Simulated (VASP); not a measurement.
GaAs:

```
Ga As
1.0
     0.04076    2.83135    2.83135
     2.83135    0.04076    2.83135
     2.83135    2.83135    0.04076
Ga As
1 1
Cartesian
  0.0056 0.0056 0.0056
  1.4203 1.4203 1.4203
```

This cell differs from its parent crystal: epitaxial 111 strain -1.5%.

Base run:

* Program: VASP 6.6.1
* Functional: r2SCAN
* Potentials or basis: VASP PAW PBE potentials, release 64 (Ga_d, As)
* Cutoff: 520 eV
* k mesh: 8 × 8 × 8
* Occupations: gaussian, width 0.01 eV
* Spin: no spin polarisation

Its results: band gap on the k mesh 1.05 eV, direct; pressure 1.9 GPa; largest force 0.004 eV/Å.

Task: The run is repeated on the same cell with these changes: functional from r2SCAN to PBE; k mesh from 8 × 8 × 8 to 4 × 4 × 4. What comes out?

Result: Band gap on the k mesh 0.56 eV, direct; pressure 5.1 GPa; largest force 0.005 eV/Å.

Several settings changed at once, so the effect can't be laid on one alone.

Caveats: some runs use coarse meshes; the PAW data sets were made with another functional, which shifts forces and pressure a little (some runs).

A k mesh can miss the band edges.

Wall time of the runs with 2 atoms in the input: PBE single point, 11 s on one MPI rank of Intel Xeon 6975P-C (Granite Rapids); r2SCAN single point, 6.9 min on one MPI rank of AMD EPYC 7R43 (Zen 3). Launch command: `mpirun -np 1 vasp_std > vasp.out`. This isn't a like-for-like benchmark. The hosts were shared with other jobs, which can slow a run.
